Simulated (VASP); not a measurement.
A run of VASP 6.6.1 is set up as follows.

The input INCAR:

```
SYSTEM = Hf19H2Cl4O37
PREC = Accurate
ENCUT = 520
EDIFF = 1E-6
ISMEAR = 0
SIGMA = 0.03
LREAL = Auto
LASPH = .True.
NELM = 120
ALGO = Normal
ISIF = 2
LWAVE = .False.
LCHARG = .False.
GGA = PE
IVDW = 12
NBANDS = 258
GGA_COMPAT = .False.
NELMDL = -8
```

File KPOINTS:

```
regular mesh
0
Gamma
  1 1 1
  0 0 0
```

Contents of POSCAR:

```
Hf19H2Cl4O37
1.0
   10.7763070000      0.0000000000      0.0000000000
    5.3881540000      9.3325560000      0.0000000000
    0.0000000000      0.0000000000     19.8994090000
Hf O H Cl
19 37 2 4
Direct
    0.8888890000      0.2222220000      0.1624790000
    0.2222220000      0.2222220000      0.1624790000
    0.5555560000      0.2222220000      0.1624790000
    0.8888890000      0.5555560000      0.1624790000
    0.2222220000      0.5555560000      0.1624790000
    0.5555560000      0.5555560000      0.1624790000
    0.8888890000      0.8888890000      0.1624790000
    0.2222220000      0.8888890000      0.1624790000
    0.5555560000      0.8888890000      0.1624790000
   -0.0064512700      0.0056065000      0.3063698800
    0.3308881600      0.0095723800      0.3044556800
    0.6669219600     -0.0008620500      0.3038374200
    0.0020219000      0.3315665300      0.3047990900
    0.3325987600      0.3283571800      0.3044471700
    0.6745262200      0.3264730100      0.3049484500
   -0.0005009600      0.6663447400      0.3062262100
    0.3240487000      0.6857391000      0.3082832200
    0.6808467700      0.6602335400      0.3096083300
    0.2521366400      0.7166361300      0.4745637100
    0.1130264200      0.4400218900      0.3413051100
    0.4773731000      0.3807642600      0.3618280600
    0.7871071000      0.4337576200      0.3400068100
    0.0935015400      0.7896011100      0.3475922200
    0.4008584100      0.8170978700      0.3541746200
    0.7826388400      0.7806035200      0.3409324700
    0.1102999100      0.1180812700      0.3406520800
    0.4443966500      0.1096788700      0.3430679200
    0.7764707700      0.1096296000      0.3429375300
    0.0000000000      0.0000000000      0.1993260000
    0.3333330000      0.0000000000      0.1993260000
    0.6666670000      0.0000000000      0.1993260000
    0.0000000000      0.3333330000      0.1993260000
    0.3333330000      0.3333330000      0.1993260000
    0.6666670000      0.3333330000      0.1993260000
    0.0000000000      0.6666670000      0.1993260000
    0.3333330000      0.6666670000      0.1993260000
    0.6666670000      0.6666670000      0.1993260000
    0.8884243000      0.2189874500      0.2667412600
    0.2245386000      0.2234308900      0.2661669000
    0.5546117700      0.2237495600      0.2654979100
    0.8893039900      0.5572080300      0.2684565500
    0.2339401800      0.5546868600      0.2739013500
    0.5437574800      0.5605374800      0.2783636600
    0.8900049800      0.8898664900      0.2662718900
    0.2188394700      0.8892855200      0.2680703600
    0.5545908700      0.8830748600      0.2700303700
    0.7777780000      0.7777780000      0.1256320000
    0.1111110000      0.7777780000      0.1256320000
    0.4444440000      0.7777780000      0.1256320000
    0.7777780000      0.1111110000      0.1256320000
    0.1111110000      0.1111110000      0.1256320000
    0.4444440000      0.1111110000      0.1256320000
    0.7777780000      0.4444440000      0.1256320000
    0.1111110000      0.4444440000      0.1256320000
    0.4444440000      0.4444440000      0.1256320000
    0.3320423400      0.6371602400      0.4114407300
    0.3690782700      0.7640838700      0.4093070200
    0.4440542700      0.4423999100      0.4001863500
    0.0885591000      0.9614231900      0.4806926100
    0.1673768900      0.5663242300      0.4802251200
    0.6386228000      0.6705967800      0.4432886600
    0.3315825400      0.6982018400      0.5862481000
```

Potentials or basis: VASP PAW PBE potentials, release 64 (Hf_pv, O, H, Cl).

Command:

```bash
$ cat potpaw_PBE.64/Hf_pv/POTCAR potpaw_PBE.64/O/POTCAR potpaw_PBE.64/H/POTCAR potpaw_PBE.64/Cl/POTCAR > POTCAR
$ mpirun -np 1 vasp_gam > vasp.out
```

(1) Predict the largest force.

(2) Estimate the dispersion energy per atom.

Results:

(1) 30.394 eV/Å.

(2) -0.150 eV.

Caveat: the k points lie up to 0.67 Å⁻¹ apart; there is no dipole correction, which matters where the two faces differ.

Timing: the PBE+D3(BJ) single point behind this (62 atoms in its input) took 20 min of wall time on one MPI rank of Intel Xeon Platinum 8375C (Ice Lake). The host was shared with other jobs.
